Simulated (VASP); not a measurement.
Input of a VASP 6.6.1 run:

File POSCAR:

```
TaSO3
1.0
    2.7084990000      4.6912520000      0.0000000000
   -2.7084990000      4.6912520000      0.0000000000
    0.0000000000     -3.1275010000      4.8287690000
S Ta O
2 2 6
Direct
    0.2808000000      0.2808000000      0.8424000000
    0.7808000000      0.7808000000      0.3424000000
    0.0009000000      0.0009000000      0.0027000000
    0.5009000000      0.5009000000      0.5027000000
    0.1192700000      0.3637000000      0.2094000000
    0.7264300000      0.1192700000      0.2094000000
    0.3637000000      0.7264300000      0.2094000000
    0.2264300000      0.8637000000      0.7094000000
    0.8637000000      0.6192700000      0.7094000000
    0.6192700000      0.2264300000      0.7094000000
```

Contents of INCAR.step1:

```
SYSTEM = TaSO3
  ALGO = Normal
  EDIFF = 1E-4
  ENCUT = 520
  GGA = PE
  ISMEAR = 0
  LASPH = .True.
  LCHARG = .False.
  LREAL = .False.
  LWAVE = .True.
  NBANDS = 46
  NELM = 80
  PREC = Accurate
  SIGMA = 0.0218
```

Contents of INCAR.step2:

```
SYSTEM = TaSO3
  ALGO = Normal
  EDIFF = 1E-7
  ENCUT = 520
  ISIF = 2
  ISMEAR = 0
  ISTART = 1
  LASPH = .True.
  LCHARG = .False.
  LMIXTAU = .True.
  LREAL = .False.
  LWAVE = .False.
  METAGGA = R2SCAN
  NBANDS = 46
  NELM = 80
  PREC = Accurate
  SIGMA = 0.0218
```

The input KPOINTS:

```
k-points
0
Gamma
  6 6 6
  0 0 0
```

Potentials or basis: VASP PAW PBE potentials, release 64 (S, Ta_pv, O).

Command:

```sh
$ cat potpaw_PBE.64/S/POTCAR potpaw_PBE.64/Ta_pv/POTCAR potpaw_PBE.64/O/POTCAR > POTCAR
$ cp INCAR.step1 INCAR
$ mpirun -np 1 vasp_std > vasp.out
$ cp INCAR.step2 INCAR
$ mpirun -np 1 vasp_std > vasp.out
```

Task: What does it give for the largest force?

Result: 1.964 eV/Å.

Task: Estimate the pressure.

Result: -3.5 GPa.

Task: What does it give for the band gap on the k mesh?

Result: Zero (bands 35 and 36 overlap by 0.50 eV).

Forces on the atoms (eV/Å):
```
S    0.000  0.000 -1.964
S    0.000  0.000 -1.964
Ta   0.000  0.000  0.120
Ta   0.000  0.000  0.120
O    1.392 -1.139  0.615
O    0.290  1.775  0.615
O   -1.682 -0.636  0.615
O    1.682 -0.636  0.615
O   -1.392 -1.139  0.615
O   -0.290  1.775  0.615
```

Caveat: the cell stands under tension; the PAW data sets were made with another functional, which shifts forces and pressure a little; spin-orbit coupling is left out, which moves the levels of the heavy elements.

Timing: the r2SCAN single point behind this (10 atoms in its input) needed 6 min on one MPI rank of Intel Xeon 6975P-C (Granite Rapids). The host was shared with other jobs, which can slow a run.
